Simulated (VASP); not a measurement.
Set up this calculation in VASP 6.6.1, as the native input.

| Property | Result |
| --- | --- |
| Task | single point |
| Functional | PBE |
| Potentials or basis | VASP PAW PBE potentials, release 64 (Ti_sv, H) |
| Cutoff | 500 eV |
| k mesh | 18 × 18 × 6 |
| Occupations | gaussian, width 0.1 eV |
| Spin | no spin polarisation |
| Dipole correction | no |
| Further INCAR settings | ALGO = Normal; EDIFF = 1e-06; NBANDS = 18 |

The structure of TiH5 lies in POSCAR:

```
TiH5
1.0
    2.7847948780      0.0000000000      0.0000000000
   -1.3923974390      2.4117031087      0.0000000000
    0.0000000000      0.0000000000      7.5587213880
Ti H
1 5
Direct
    0.6666666667      0.3333333333      0.0000000000
    0.0000000000      0.0000000000      0.8485498646
    0.6666666667      0.3333333333      0.5525833236
    0.0000000000      0.0000000000      0.5000000000
    0.6666666667      0.3333333333      0.4474166764
    0.0000000000      0.0000000000      0.1514501354
```

The cell was generated, and may not be a known phase.

These files were run (other wordings do the same):

INCAR

```
SYSTEM = TiH5
ALGO = Normal
EDIFF = 1E-6
ENCUT = 500
GGA = PE
GGA_COMPAT = .FALSE.
ISIF = 2
ISMEAR = 0
LASPH = .TRUE.
LCHARG = .FALSE.
LREAL = .FALSE.
LWAVE = .FALSE.
NBANDS = 18
NELM = 120
PREC = Accurate
SIGMA = 0.1
```

KPOINTS

```
k-points
0
G
  18 18 6
  0 0 0
```

Potentials or basis: VASP PAW PBE potentials, release 64 (Ti_sv, H).

Launch:

```console
$ cat potpaw_PBE.64/Ti_sv/POTCAR potpaw_PBE.64/H/POTCAR > POTCAR
$ mpirun -np 1 vasp_std > vasp.out
```

Results of the run:

```yaml
Pressure: -0.3 GPa
Largest_force: 0.010 eV/Å
Band_gap_on_the_k_mesh: zero (an odd number of electrons rules out a gap without spin polarisation)
```

Caveat: an odd number of electrons without spin polarisation forces a metal; a magnetic or distorted state may lie lower.

Wall time 2.7 min on 1 thread of Intel Xeon 8481C, with other jobs on the host, peak memory 0.24 GiB.
